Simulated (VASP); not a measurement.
# CdTe (F-43m) in VASP: single point with PBE

Aim: the single point of CdTe with PBE.

All numbers are computed with VASP 6.6.1; they aren't measurements. Logs are shortened: lines on timing, memory, paths and dates and some standing lists are left out, and cuts for length are marked.

### 1 The cell of the first run

It takes space group F-43m (No. 216, cubic). Conventional cell: a = 6.410 Å, b = 6.410 Å, c = 6.410 Å, α = 90.00°, β = 90.00°, γ = 90.00°. Within 3.7 Å of Cd (site symmetry -43m) lie 4 Te at 2.78 Å. Within 3.7 Å of Te (site symmetry -43m) lie 4 Cd at 2.78 Å.

### 2 Single point, PBE

INCAR

```
PREC = Accurate
ENCUT = 500
EDIFF = 1E-6
ISMEAR = 0
SIGMA = 0.05
LREAL = F
LASPH = T
NELM = 120
ALGO = Normal
ISIF = 2
LWAVE = F
LCHARG = F
GGA = PE
NBANDS = 16
GGA_COMPAT = F
```

KPOINTS

```
Automatic mesh
0
Gamma
  10 10 10
```

POSCAR

```
CdTe
1.0
    0.0000000000      3.2050000000      3.2050000000
    3.2050000000      0.0000000000      3.2050000000
    3.2050000000      3.2050000000      0.0000000000
Cd Te
1 1
Direct
    0.0000000000      0.0000000000      0.0000000000
    0.7500000000      0.7500000000      0.7500000000
```

Potentials or basis: VASP PAW PBE potentials, release 64 (Cd, Te).

The run is started by

```sh
$ cat potpaw_PBE.64/Cd/POTCAR potpaw_PBE.64/Te/POTCAR > POTCAR
$ mpirun -np 1 vasp_std > vasp.out
```

OUTCAR:

```text
PREC = Accurate
   ENCUT = 500
   EDIFF = 1E-6
   ISMEAR = 0
   LREAL = F
   LASPH = T
   NELM = 120
   ISIF = 2
   GGA = PE

 ion  position               nearest neighbor table
   1  0.000  0.000  0.000-   2 2.78   2 2.78   2 2.78   2 2.78
   2  0.750  0.750  0.750-   1 2.78   1 2.78   1 2.78   1 2.78

  LATTYP: Found a face centered cubic cell.
 ALAT       =     6.4100000000

  Lattice vectors:

 A1 = (   0.0000000000,   3.2050000000,   3.2050000000)
 A2 = (   3.2050000000,   0.0000000000,   3.2050000000)
 A3 = (   3.2050000000,   3.2050000000,   0.0000000000)

Analysis of symmetry for initial positions (statically):
=====================================================================
 Subroutine PRICEL returns:
 Original cell was already a primitive cell.

 Routine SETGRP: Setting up the symmetry group for a
 face centered cubic supercell.

 Subroutine GETGRP returns: Found 24 space group operations
 (whereof 24 operations were pure point group operations)
 out of a pool of 48 trial point group operations.

The static configuration has the point symmetry T_d .

Analysis of symmetry for dynamics (positions and initial velocities):
=====================================================================
 Subroutine PRICEL returns:
 Original cell was already a primitive cell.

 Routine SETGRP: Setting up the symmetry group for a
 face centered cubic supercell.

 Subroutine GETGRP returns: Found 24 space group operations
 (whereof 24 operations were pure point group operations)
 out of a pool of 48 trial point group operations.

The dynamic configuration has the point symmetry T_d .

 Subroutine INISYM returns: Found 24 space group operations
 (whereof 24 operations are pure point group operations),
 and found     1 'primitive' translations

----------------------------------------------------------------------------------------

                                     Primitive cell

  volume of cell :      65.8437

  direct lattice vectors                    reciprocal lattice vectors
     0.000000000  3.205000000  3.205000000    -0.156006240  0.156006240  0.156006240
     3.205000000  0.000000000  3.205000000     0.156006240 -0.156006240  0.156006240
     3.205000000  3.205000000  0.000000000     0.156006240  0.156006240 -0.156006240

  length of vectors
     4.532554467  4.532554467  4.532554467     0.270210734  0.270210734  0.270210734

  position of ions in fractional coordinates (direct lattice)
     0.000000000  0.000000000  0.000000000
     0.750000000  0.750000000  0.750000000

  ion indices of the primitive-cell ions
   primitive index   ion index
                 1           1
                 2           2

----------------------------------------------------------------------------------------

 KPOINTS: Automatic mesh

Automatic generation of k-mesh.
 Grid dimensions read from file:
 generate k-points for:   10   10   10

 Generating k-lattice:

  Cartesian coordinates                     Fractional coordinates (reciprocal lattice)
    -0.015600624  0.015600624  0.015600624     0.100000000  0.000000000  0.000000000
     0.015600624 -0.015600624  0.015600624     0.000000000  0.100000000  0.000000000
     0.015600624  0.015600624 -0.015600624     0.000000000  0.000000000  0.100000000

  Length of vectors
     0.027021073  0.027021073  0.027021073

  Shift w.r.t. Gamma in fractional coordinates (k-lattice)
     0.000000000  0.000000000  0.000000000

 Subroutine IBZKPT returns following result:
 ===========================================

 Found     47 irreducible k-points:

 Following reciprocal coordinates:
            Coordinates               Weight
  0.000000  0.000000  0.000000      1.000000
  0.100000  0.000000  0.000000      8.000000
  0.200000  0.000000  0.000000      8.000000
  0.300000  0.000000  0.000000      8.000000
  0.400000  0.000000  0.000000      8.000000
  0.500000  0.000000  0.000000      4.000000
[... 16 lines left out ...]
  0.300000  0.300000  0.000000      6.000000
  0.400000  0.300000  0.000000     24.000000
 [... further k-points ...]
   k-points           NKPTS =     47   k-points in BZ     NKDIM =     47   number of bands    NBANDS=     16
   number of dos      NEDOS =    301   number of ions     NIONS =      2
   total plane-waves  NPLWV =  46656
   dimension x,y,z NGX =    36 NGY =   36 NGZ =   36
   dimension x,y,z NGXF=    72 NGYF=   72 NGZF=   72
   ions per type =               1   1
   NGX,Y,Z   is equivalent  to a cutoff of  13.20, 13.20, 13.20 a.u.
   NGXF,Y,Z  is equivalent  to a cutoff of  26.41, 26.41, 26.41 a.u.
 SYSTEM =  unknown system
   PREC   = accura    normal or accurate (medium, high low for compatibility)
   ISTART =      0    job   : 0-new  1-cont  2-samecut
   ICHARG =      2    charge: 1-file 2-atom 10-const
   ISPIN  =      1    spin polarized calculation?
   LNONCOLLINEAR =      F non collinear calculations
   LSORBIT =      F    spin-orbit coupling
   LASPH  =      T    aspherical Exc in radial PAW
   ENCUT  =  500.0 eV  36.75 Ry    6.06 a.u.   8.26  8.26  8.26*2*pi/ulx,y,z
   NELM   =    120;   NELMIN=  2; NELMDL= -5     # of ELM steps
   EDIFF  = 0.1E-05   stopping-criterion for ELM
   LREAL  =      F    real-space projection
   EDIFFG = 0.1E-04   stopping-criterion for IOM
   NSW    =      0    number of steps for IOM
   IBRION =     -1    ionic relax: 0-MD 1-quasi-New 2-CG
   NFREE  =      0    steps in history (QN), initial steepest desc. (CG)
   ISIF   =      2    stress and relaxation
   ISYM   =      2    0-nonsym 1-usesym 2-fastsym
   POTIM  = 0.5000    time-step for ionic-motion
   TEBEG  =    0.0;   TEEND  =   0.0 temperature during run
   PSTRESS=    0.0 pullay stress
   NELECT =      18.0000    total number of electrons
   NUPDOWN=      -1.0000    fix difference up-down
   EMIN   =  10.00;   EMAX   =-10.00  energy-range for DOS
   EFERMI =   0.00;   METHOD = LEGACY
   ISMEAR =     0;   SIGMA  =   0.05  broadening in eV -4-tet -1-fermi 0-gaus
   EFERMI_NEDOS =   21; number of points for ismear=-14 and -15
   IALGO  =     38    algorithm
   IMIX   =      4    mixing-type and parameters
     AMIX     =   0.40;   BMIX     =  1.00
     AMIX_MAG =   1.60;   BMIX_MAG =  1.00
  volume/ion in A,a.u.               =      32.92       222.17
  Fermi-wavevector in a.u.,A,eV,Ry     =   1.062497  2.007828 15.359610  1.128899
  Thomas-Fermi vector in A             =   2.197950
   LORBIT       =      0    0 simple, 1 ext, 2 COOP (PROOUT), +10 PAW based schemes
   GGA     = PE    functional components
   LHFCALC =     F    Hartree Fock is set to
   AEXX    =    0.0000 exact exchange contribution
   IVDW    =     0    specifies the selected vdW correction
   LEPSILON=     F    determine dielectric tensor
   LRPA    =     F    only Hartree local field effects (RPA)
 non-spin polarized calculation
 Gauss-broadening in eV      SIGMA  =   0.05
  energy-cutoff  :      500.00
  volume of cell :       65.84
 maximum number of plane-waves:      1695
 NGX is ok and might be reduce to    36

 number of electron      17.9999995 magnetization

 Free energy of the ion-electron system (eV)
  ---------------------------------------------------
  ext. energy  EPLUGINS =         0.00000000
  ---------------------------------------------------
  free energy    TOTEN  =        -4.72748667 eV

  energy without entropy =       -4.72748667  energy(sigma->0) =       -4.72748667

 E-fermi :   2.8658     XC(G=0):  -8.7328

 val. band max:        2.6533676423   @ k =   0.0000   0.0000   0.0000
 cond. band min:       3.5271525190   @ k =   0.0000   0.0000   0.0000
 fundamental gap:      0.8737848767
 Fermi energy:         2.8657578272

 k-point     1 :       0.0000    0.0000    0.0000
  band No.  band energies     occupation
      1      -8.7155      2.00000
      2      -5.7516      2.00000
      3      -5.7516      2.00000
      4      -5.7516      2.00000
      5      -5.4656      2.00000
      6      -5.4656      2.00000
[... 8 lines left out ...]
     15      12.0690      0.00000
     16      12.0690      0.00000

 k-point     2 :       0.1000    0.0000    0.0000
  band No.  band energies     occupation
      1      -8.6745      2.00000
      2      -5.7436      2.00000
      3      -5.7436      2.00000
      4      -5.7220      2.00000
      5      -5.4663      2.00000
      6      -5.4663      2.00000
[... 8 lines left out ...]
     15      11.4703      0.00000
     16      11.4703      0.00000

 k-point     3 :       0.2000    0.0000    0.0000
  band No.  band energies     occupation
      1      -8.5668      2.00000
      2      -5.7237      2.00000
      3      -5.7237      2.00000
      4      -5.6235      2.00000
      5      -5.4669      2.00000
      6      -5.4669      2.00000
[... 8 lines left out ...]
     15      11.0785      0.00000
     16      11.1207      0.00000

 k-point     4 :       0.3000    0.0000    0.0000
  band No.  band energies     occupation
      1      -8.4336      2.00000
      2      -5.7018      2.00000
      3      -5.7018      2.00000
      4      -5.4643      2.00000
      5      -5.4643      2.00000
      6      -5.4418      2.00000
[... 8 lines left out ...]
     15      11.3402      0.00000
     16      11.3402      0.00000
[... 324 lines left out ...]
 k-point    22 :      -0.2000    0.2000    0.0000
  band No.  band energies     occupation
      1      -8.3891      2.00000
      2      -5.6909      2.00000
      3      -5.6781      2.00000
      4      -5.4834      2.00000
      5      -5.4773      2.00000
      6      -5.3684      2.00000
[... 8 lines left out ...]
     15      12.3287      0.00000
     16      13.0135      0.00000

 k-point    23 :       0.3000    0.3000    0.0000
  band No.  band energies     occupation
      1      -8.3437      2.00000
      2      -5.6382      2.00000
      3      -5.6382      2.00000
      4      -5.5702      2.00000
      5      -5.4437      2.00000
      6      -5.3494      2.00000
[... 8 lines left out ...]
     15      12.8134      0.00000
     16      14.3207      0.00000

 k-point    24 :       0.4000    0.3000    0.0000
  band No.  band energies     occupation
      1      -8.2620      2.00000
      2      -5.6264      2.00000
      3      -5.6156      2.00000
      4      -5.5548      2.00000
      5      -5.4407      2.00000
      6      -5.1939      2.00000
[... 8 lines left out ...]
     15      13.2337      0.00000
     16      14.4924      0.00000

 [... further k-points ...]

------------------------ aborting loop because EDIFF is reached ----------------------------------------

  FORCE on cell =-STRESS in cart. coord.  units (eV):
  Direction    XX          YY          ZZ          XY          YZ          ZX
  --------------------------------------------------------------------------------------
  -------------------------------------------------------------------------------------
  Total        1.8043595      1.8043595      1.8043595      0.0000000      0.0000000      0.0000000
  in kB       43.9055627     43.9055627     43.9055627      0.0000000      0.0000000      0.0000000
  external PRESSURE =      43.9055627 kB  Pullay stress =       0.0000000 kB

 VOLUME and BASIS-vectors are now :
 -----------------------------------------------------------------------------
  energy-cutoff  :      500.00
  volume of cell :       65.84
      direct lattice vectors                 reciprocal lattice vectors
     0.000000000  3.205000000  3.205000000    -0.156006240  0.156006240  0.156006240
     3.205000000  0.000000000  3.205000000     0.156006240 -0.156006240  0.156006240
     3.205000000  3.205000000  0.000000000     0.156006240  0.156006240 -0.156006240

 POSITION                                       TOTAL-FORCE (eV/Angst)
 -----------------------------------------------------------------------------------
      0.00000      0.00000      0.00000        -0.000000     -0.000000      0.000000
      4.80750      4.80750      4.80750         0.000000      0.000000     -0.000000
 -----------------------------------------------------------------------------------
    total drift:                               -0.000000     -0.000000     -0.000000

  FREE ENERGIE OF THE ION-ELECTRON SYSTEM (eV)
  ---------------------------------------------------
  free  energy   TOTEN  =        -4.7274866653 eV

  energy  without entropy=       -4.7274866653  energy(sigma->0) =       -4.72748667
```

Wall time 35 s (1 thread of Intel Xeon 8481C, shared host); peak memory 0.23 GiB.

Results:

```
Free energy            : -4.7275 eV
Pressure               : 4.4 GPa
Band gap on the k mesh : 0.87 eV
```

Caveat: the cell stands under pressure; spin-orbit coupling is left out, which moves the levels of the heavy elements. As with any semilocal functional, this PBE gap is likely too small.
